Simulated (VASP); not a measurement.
# MnO2 (R-3m) in VASP: further runs

MnO2 is run at these levels: LDA, PBEsol; tasks: single point.

Program: VASP 6.6.1. These are calculated values, not measurements. Logs are shortened: lines on timing, memory, paths and dates and some standing lists are left out, and cuts for length are marked.

**1. The cell of the first run**

It takes space group R-3m (No. 166, trigonal). The conventional cell has a = 2.876 Å, b = 2.876 Å, c = 13.843 Å, α = 90.00°, β = 90.00°, γ = 120.00°. Mn (site symmetry -3m) has 6 O at 1.92 Å within 2.5 Å. Within 2.6 Å of O (site symmetry 3m) lie 3 Mn at 1.92 Å and 3 O at 2.53 Å.

**2. Single point, LDA, collinear spin, ferromagnetic start**

INCAR

```
  PREC = Accurate
  ENCUT = 520
  EDIFF = 1E-6
  ISMEAR = -1
  SIGMA = 0.05
  LREAL = F
  LASPH = T
  NELM = 150
  ALGO = Normal
  ISIF = 2
  LWAVE = F
  LCHARG = T
  ISPIN = 2
  MAGMOM = 4 0 0
  LORBIT = 11
  LMAXMIX = 4
  GGA = CA
  LELF = T
  LVHAR = T
  NBANDS = 24
```

KPOINTS

```
regular mesh
0
Gamma
  11 11 11
```

POSCAR

```
MnO2
1.0
    1.4378949485      0.8301690355      4.6142895739
   -1.4378949485      0.8301690355      4.6142895739
    0.0000000000     -1.6603380711      4.6142895739
Mn O
1 2
Direct
    0.0000000000      0.0000000000      0.0000000000
    0.7356355100      0.7356355100      0.7356355100
    0.2643644900      0.2643644900      0.2643644900
```

Potentials or basis: VASP PAW LDA potentials, release 64 (Mn_pv, O).

Launch:

```sh
cat potpaw_LDA.64/Mn_pv/POTCAR potpaw_LDA.64/O/POTCAR > POTCAR
mpirun -np 1 vasp_std > vasp.out
```

OUTCAR:

```text
PREC = Accurate
   ENCUT = 520
   EDIFF = 1E-6
   ISMEAR = -1
   LREAL = F
   LASPH = T
   NELM = 150
   ISIF = 2
   ISPIN = 2
   LORBIT = 11
   GGA = CA

 ion  position               nearest neighbor table
   1  0.000  0.000  0.000-   2 1.92   3 1.92   2 1.92   2 1.92   3 1.92   3 1.92
   2  0.736  0.736  0.736-   1 1.92   1 1.92   1 1.92
   3  0.264  0.264  0.264-   1 1.92   1 1.92   1 1.92

  LATTYP: Found a trigonal (rhomboedric) cell.
 ALAT       =     4.9039158621
 COS(alpha) =     0.8280515398

  Lattice vectors:

 A1 = (   1.4378949485,   0.8301690355,   4.6142895739)
 A2 = (  -1.4378949485,   0.8301690355,   4.6142895739)
 A3 = (   0.0000000000,  -1.6603380711,   4.6142895739)

Analysis of symmetry for initial positions (statically):
=====================================================================
 Subroutine PRICEL returns:
 Original cell was already a primitive cell.

 Routine SETGRP: Setting up the symmetry group for a
 trigonal (rhombohedral) supercell.

 Subroutine GETGRP returns: Found 12 space group operations
 (whereof 12 operations were pure point group operations)
 out of a pool of 12 trial point group operations.

The static configuration has the point symmetry D_3d.

Analysis of symmetry for dynamics (positions and initial velocities):
=====================================================================
 Subroutine PRICEL returns:
 Original cell was already a primitive cell.

 Routine SETGRP: Setting up the symmetry group for a
 trigonal (rhombohedral) supercell.

 Subroutine GETGRP returns: Found 12 space group operations
 (whereof 12 operations were pure point group operations)
 out of a pool of 12 trial point group operations.

The dynamic configuration has the point symmetry D_3d.

Analysis of structural, dynamic, and magnetic symmetry:
=====================================================================
 Subroutine PRICEL returns:
 Original cell was already a primitive cell.

 Routine SETGRP: Setting up the symmetry group for a
 trigonal (rhombohedral) supercell.

 Subroutine GETGRP returns: Found 12 space group operations
 (whereof 12 operations were pure point group operations)
 out of a pool of 12 trial point group operations.

The overall configuration has the point symmetry D_3d.

 Subroutine INISYM returns: Found 12 space group operations
 (whereof 12 operations are pure point group operations),
 and found     1 'primitive' translations

----------------------------------------------------------------------------------------

                                     Primitive cell

  volume of cell :      33.0484

  direct lattice vectors                    reciprocal lattice vectors
     1.437894949  0.830169035  4.614289574     0.347730549  0.200762326  0.072239362
    -1.437894949  0.830169035  4.614289574    -0.347730549  0.200762326  0.072239362
     0.000000000 -1.660338071  4.614289574     0.000000000 -0.401524652  0.072239362

  length of vectors
     4.903915862  4.903915862  4.903915862     0.407971288  0.407971288  0.407971288

  position of ions in fractional coordinates (direct lattice)
     0.000000000  0.000000000  0.000000000
     0.735635510  0.735635510  0.735635510
     0.264364490  0.264364490  0.264364490

  ion indices of the primitive-cell ions
   primitive index   ion index
                 1           1
                 2           2
                 3           3

----------------------------------------------------------------------------------------

 KPOINTS: regular mesh

Automatic generation of k-mesh.
 Grid dimensions read from file:
 generate k-points for:   11   11   11

 Generating k-lattice:

  Cartesian coordinates                     Fractional coordinates (reciprocal lattice)
     0.031611868  0.018251121  0.006567215     0.090909091  0.000000000  0.000000000
    -0.031611868  0.018251121  0.006567215     0.000000000  0.090909091  0.000000000
     0.000000000 -0.036502241  0.006567215     0.000000000  0.000000000  0.090909091

  Length of vectors
     0.037088299  0.037088299  0.037088299

  Shift w.r.t. Gamma in fractional coordinates (k-lattice)
     0.000000000  0.000000000  0.000000000

 Subroutine IBZKPT returns following result:
 ===========================================

 Found    146 irreducible k-points:

 Following reciprocal coordinates:
            Coordinates               Weight
  0.000000  0.000000  0.000000      1.000000
  0.090909  0.000000 -0.000000      6.000000
  0.181818 -0.000000  0.000000      6.000000
  0.272727  0.000000 -0.000000      6.000000
  0.363636  0.000000  0.000000      6.000000
  0.454545 -0.000000  0.000000      6.000000
[... 16 lines left out ...]
 -0.272727  0.181818  0.000000     12.000000
 -0.181818  0.181818  0.000000      6.000000
 [... further k-points ...]
   k-points           NKPTS =    146   k-points in BZ     NKDIM =    146   number of bands    NBANDS=     24
   number of dos      NEDOS =    301   number of ions     NIONS =      3
   total plane-waves  NPLWV =  46656
   dimension x,y,z NGX =    36 NGY =   36 NGZ =   36
   dimension x,y,z NGXF=    72 NGYF=   72 NGZF=   72
   ions per type =               1   2
   NGX,Y,Z   is equivalent  to a cutoff of  12.20, 12.20, 12.20 a.u.
   NGXF,Y,Z  is equivalent  to a cutoff of  24.41, 24.41, 24.41 a.u.
 SYSTEM =  unknown system
   PREC   = accura    normal or accurate (medium, high low for compatibility)
   ISTART =      0    job   : 0-new  1-cont  2-samecut
   ICHARG =      2    charge: 1-file 2-atom 10-const
   ISPIN  =      2    spin polarized calculation?
   LNONCOLLINEAR =      F non collinear calculations
   LSORBIT =      F    spin-orbit coupling
   LASPH  =      T    aspherical Exc in radial PAW
   ENCUT  =  520.0 eV  38.22 Ry    6.18 a.u.   9.12  9.12  9.12*2*pi/ulx,y,z
   NELM   =    150;   NELMIN=  2; NELMDL= -5     # of ELM steps
   EDIFF  = 0.1E-05   stopping-criterion for ELM
   LREAL  =      F    real-space projection
   EDIFFG = 0.1E-04   stopping-criterion for IOM
   NSW    =      0    number of steps for IOM
   IBRION =     -1    ionic relax: 0-MD 1-quasi-New 2-CG
   NFREE  =      0    steps in history (QN), initial steepest desc. (CG)
   ISIF   =      2    stress and relaxation
   ISYM   =      2    0-nonsym 1-usesym 2-fastsym
   POTIM  = 0.5000    time-step for ionic-motion
   TEBEG  =    0.0;   TEEND  =   0.0 temperature during run
   PSTRESS=    0.0 pullay stress
   NELECT =      25.0000    total number of electrons
   NUPDOWN=      -1.0000    fix difference up-down
   EMIN   =  10.00;   EMAX   =-10.00  energy-range for DOS
   EFERMI =   0.00;   METHOD = LEGACY
   ISMEAR =    -1;   SIGMA  =   0.05  broadening in eV -4-tet -1-fermi 0-gaus
   EFERMI_NEDOS =   21; number of points for ismear=-14 and -15
   IALGO  =     38    algorithm
   IMIX   =      4    mixing-type and parameters
     AMIX     =   0.40;   BMIX     =  1.00
     AMIX_MAG =   1.60;   BMIX_MAG =  1.00
  volume/ion in A,a.u.               =      11.02        74.34
  Fermi-wavevector in a.u.,A,eV,Ry     =   1.491666  2.818840 30.273878  2.225067
  Thomas-Fermi vector in A             =   2.604292
   LORBIT       =     11    0 simple, 1 ext, 2 COOP (PROOUT), +10 PAW based schemes
   GGA     = CA    functional components
   LHFCALC =     F    Hartree Fock is set to
   AEXX    =    0.0000 exact exchange contribution
   IVDW    =     0    specifies the selected vdW correction
   LEPSILON=     F    determine dielectric tensor
   LRPA    =     F    only Hartree local field effects (RPA)
 spin polarized calculation
  energy-cutoff  :      520.00
  volume of cell :       33.05
 maximum number of plane-waves:       908
   NGX = 19   NGY = 19   NGZ = 19

 number of electron      25.0000005 magnetization       2.9987662

 Free energy of the ion-electron system (eV)
  ---------------------------------------------------
  ext. energy  EPLUGINS =         0.00000000
  ---------------------------------------------------
  free energy    TOTEN  =       -26.08542688 eV

  energy without entropy =      -26.08519599  energy(sigma->0) =      -26.08531143

 E-fermi :   3.1336     XC(G=0): -11.3583

 val. band max:        2.9075137524   @ k =  -0.4545   0.4545   0.4545
 cond. band min:       3.3250221564   @ k =   0.0000   0.0000   0.0000
 fundamental gap:      0.4175084040
 Fermi energy:         3.1336020481

 spin component 1

 k-point     1 :       0.0000    0.0000    0.0000
  band No.  band energies     occupation
      1     -46.9601      1.00000
      2     -46.9601      1.00000
      3     -46.9217      1.00000
      4     -16.4788      1.00000
      5     -14.1363      1.00000
      6      -3.3983      1.00000
[... 16 lines left out ...]
     23      25.5069      0.00000
     24      25.5069      0.00000

 k-point     2 :       0.0909    0.0000   -0.0000
  band No.  band energies     occupation
      1     -46.9726      1.00000
      2     -46.9629      1.00000
      3     -46.9196      1.00000
      4     -16.3707      1.00000
      5     -14.1698      1.00000
      6      -3.2716      1.00000
[... 16 lines left out ...]
     23      25.3954      0.00000
     24      26.6286      0.00000

 k-point     3 :       0.1818   -0.0000    0.0000
  band No.  band energies     occupation
      1     -47.0060      1.00000
      2     -46.9705      1.00000
      3     -46.9142      1.00000
      4     -16.0701      1.00000
      5     -14.2611      1.00000
      6      -3.1757      1.00000
[... 16 lines left out ...]
     23      25.1577      0.00000
     24      25.7447      0.00000
[... 514 lines left out ...]
 k-point    23 :      -0.2727    0.1818    0.0000
  band No.  band energies     occupation
      1     -47.0843      1.00000
      2     -47.0123      1.00000
      3     -46.8980      1.00000
      4     -15.0622      1.00000
      5     -14.5342      1.00000
      6      -3.1619      1.00000
[... 16 lines left out ...]
     23      22.7676      0.00000
     24      25.1713      0.00000

 k-point    24 :      -0.1818    0.1818    0.0000
  band No.  band energies     occupation
      1     -47.0600      1.00000
      2     -46.9955      1.00000
      3     -46.9035      1.00000
      4     -15.4367      1.00000
      5     -14.4334      1.00000
      6      -2.9836      1.00000
[... 16 lines left out ...]
     23      23.0938      0.00000
     24      26.0585      0.00000

 [... further k-points ...]

 spin component 2

 k-point     1 :       0.0000    0.0000    0.0000
  band No.  band energies     occupation
      1     -44.1629      1.00000
      2     -44.1629      1.00000
      3     -44.0017      1.00000
      4     -16.2844      1.00000
      5     -13.9823      1.00000
      6      -2.6699      1.00000
[... 16 lines left out ...]
     23      26.1709      0.00000
     24      26.1709      0.00000

 k-point     2 :       0.0909    0.0000   -0.0000
  band No.  band energies     occupation
      1     -44.1776      1.00000
      2     -44.1661      1.00000
      3     -43.9992      1.00000
      4     -16.1766      1.00000
      5     -14.0127      1.00000
      6      -2.5397      1.00000
[... 16 lines left out ...]
     23      26.0100      0.00000
     24      27.0623      0.00000

 k-point     3 :       0.1818   -0.0000    0.0000
  band No.  band energies     occupation
      1     -44.2170      1.00000
      2     -44.1749      1.00000
      3     -43.9923      1.00000
      4     -15.8774      1.00000
      5     -14.0962      1.00000
      6      -2.3843      1.00000
[... 16 lines left out ...]
     23      25.6418      0.00000
     24      26.1436      0.00000
[... 514 lines left out ...]
 k-point    23 :      -0.2727    0.1818    0.0000
  band No.  band energies     occupation
      1     -44.3089      1.00000
      2     -44.2236      1.00000
      3     -43.9721      1.00000
      4     -14.8773      1.00000
      5     -14.3505      1.00000
      6      -2.4965      1.00000
[... 16 lines left out ...]
     23      23.2019      0.00000
     24      25.5643      0.00000

 k-point    24 :      -0.1818    0.1818    0.0000
  band No.  band energies     occupation
      1     -44.2805      1.00000
      2     -44.2040      1.00000
      3     -43.9790      1.00000
      4     -15.2487      1.00000
      5     -14.2548      1.00000
      6      -2.2538      1.00000
[... 16 lines left out ...]
     23      23.5573      0.00000
     24      26.4302      0.00000

 [... further k-points ...]

------------------------ aborting loop because EDIFF is reached ----------------------------------------

  FORCE on cell =-STRESS in cart. coord.  units (eV):
  Direction    XX          YY          ZZ          XY          YZ          ZX
  --------------------------------------------------------------------------------------
  -------------------------------------------------------------------------------------
  Total       -2.7008531     -2.7008531     -1.7578951     -0.0000000      0.0000000      0.0000000
  in kB     -130.9368126   -130.9368125    -85.2223963     -0.0000000      0.0000000      0.0000000
  external PRESSURE =    -115.6986738 kB  Pullay stress =       0.0000000 kB

 VOLUME and BASIS-vectors are now :
 -----------------------------------------------------------------------------
  energy-cutoff  :      520.00
  volume of cell :       33.05
      direct lattice vectors                 reciprocal lattice vectors
     1.437894949  0.830169035  4.614289574     0.347730549  0.200762326  0.072239362
    -1.437894949  0.830169035  4.614289574    -0.347730549  0.200762326  0.072239362
     0.000000000 -1.660338071  4.614289574     0.000000000 -0.401524652  0.072239362

 POSITION                                       TOTAL-FORCE (eV/Angst)
 -----------------------------------------------------------------------------------
      0.00000      0.00000      0.00000         0.000000      0.000000      0.000000
      0.00000     -0.00000     10.18331         0.000000      0.000000     -0.727131
      0.00000     -0.00000      3.65956         0.000000     -0.000000      0.727131
 -----------------------------------------------------------------------------------
    total drift:                                0.000000     -0.000000      0.000000

  FREE ENERGIE OF THE ION-ELECTRON SYSTEM (eV)
  ---------------------------------------------------
  free  energy   TOTEN  =       -26.0854268809 eV

  energy  without entropy=      -26.0851959887  energy(sigma->0) =      -26.08531143

 total charge

# of ion       s       p       d       tot
------------------------------------------
    1        0.350   6.453   4.933  11.736
    2        1.570   3.379   0.000   4.949
    3        1.570   3.379   0.000   4.949
--------------------------------------------------
tot          3.490  13.211   4.933  21.633

 magnetization (x)

# of ion       s       p       d       tot
------------------------------------------
    1        0.029   0.035   2.738   2.802
    2        0.004   0.048   0.000   0.052
    3        0.004   0.048   0.000   0.052
--------------------------------------------------
tot          0.037   0.131   2.738   2.906
```

It took 7.3 min on 1 thread of AMD EPYC 7R13 (Zen 3), shared host; peak memory 0.26 GiB.

What came out:

| Quantity | Value |
| --- | --- |
| Free energy | -26.0854 eV |
| Pressure | -11.6 GPa |
| Largest force | 0.727 eV/Å |
| Band gap on the k mesh | 0.42 eV (least direct gap 0.47 eV) |
| Net moment | 3.00 μB per cell |
| Site moments | Mn +2.80; O +0.05 μB |
| Valence electrons inside the program's atomic spheres | Mn 11.74; O 4.95 |

Forces in eV/Å, atoms in the order of the input:
```
Mn   0.000  0.000  0.000
O    0.000  0.000 -0.727
O    0.000  0.000  0.727
```

Levels at points of the mesh, in eV from the valence-band top:
Spin up:
```csv
k point,band 10,band 11,band 12,band 13,band 14,band 15,band 16,band 17,band 18,band 19
"(0.00, 0.00, 0.00)",-2.28,-1.54,-1.54,-1.27,-0.28,2.64,2.64,6.74,9.95,14.31
```
Spin down:
```tsv
k point	band 8	band 9	band 10	band 11	band 12	band 13	band 14	band 15
(0.00, 0.00, 0.00)	-5.07	-1.41	-1.41	-1.08	0.42	0.42	2.06	4.01
```

Caveat: the cell stands under tension; an odd mesh through Γ misses points on the zone boundary, where band edges can lie; a cell with one magnetic atom can't hold antiferromagnetic order, which such compounds often take.

**3. Single point, PBEsol**

This run uses another cell than the first one, of 10.80 Å³/atom.

INCAR

```
SYSTEM = MnO2
PREC     = Accurate       ! precision mode
ENCUT    = 600            ! plane-wave cutoff, eV
EDIFF    = 1E-6           ! SCF threshold, eV
ISMEAR   = -1             ! smearing method
SIGMA    = 0.05           ! smearing width, eV
LREAL    = .False.        ! projectors in reciprocal space
LASPH    = .True.         ! aspherical terms in the spheres
NELM     = 120            ! most SCF steps
ALGO     = Normal         ! electronic algorithm
ISIF     = 2              ! what is computed and relaxed
LWAVE    = .False.        ! write WAVECAR
LCHARG   = .True.         ! write CHGCAR
GGA      = PS             ! functional
LELF     = .True.         ! ELF
LVHAR    = .True.       
NBANDS   = 20             ! bands
GGA_COMPAT= .False.
```

KPOINTS

```
regular mesh
0
Gamma
  11 11 11
  0 0 0
```

POSCAR

```
MnO2
1.0
    1.4284348394      0.8247072390      4.5839315268
   -1.4284348394      0.8247072390      4.5839315268
    0.0000000000     -1.6494144781      4.5839315268
Mn O
1 2
Direct
    0.0000000000      0.0000000000      0.0000000000
    0.7356355100      0.7356355100      0.7356355100
    0.2643644900      0.2643644900      0.2643644900
```

Potentials or basis: VASP PAW PBE potentials, release 64 (Mn_pv, O).

Launch:

```sh
cat potpaw_PBE.64/Mn_pv/POTCAR potpaw_PBE.64/O/POTCAR > POTCAR
mpirun -np 1 vasp_std > vasp.out
```

It took 3.2 min on 1 thread of Intel Xeon Platinum 8488C (Sapphire Rapids), shared host; peak memory 0.3 GiB.

The run converged. Its results:

```yaml
Free_energy: -23.9918 eV
Pressure: -11.3 GPa
Largest_force: 0.485 eV/Å
Band_gap_on_the_k_mesh: zero (an odd number of electrons rules out a gap without spin polarisation)
```

Forces on the atoms (eV/Å):
```
Mn   0.000  0.000  0.000
O    0.000  0.000 -0.485
O    0.000  0.000  0.485
```

Stress tensor (GPa, compression positive):
```
-14.85   0.00   0.00
  0.00 -14.85   0.00
  0.00   0.00  -4.19
```

Levels at points of the mesh, in eV from the Fermi level:
```csv
k point,band 9,band 10,band 11,band 12,band 13,band 14,band 15,band 16,band 17,band 18
"(0.00, 0.00, 0.00)",-1.80,-1.80,-1.56,-0.86,-0.86,0.89,3.32,3.32,6.93,10.21
```

Caveat: the cell stands under tension; the PAW data sets were made with another functional, which shifts forces and pressure a little; an odd number of electrons without spin polarisation forces a metal; a magnetic or distorted state may lie lower; the run has no spin polarisation; semilocal functionals often make such compounds metallic where correlation or magnetic order opens a gap, which also shifts bond lengths. With open d or f shells a metallic result of PBEsol can be an artefact of self-interaction; +U or a hybrid may open a gap.

(Part 1 of 2 ends here.)
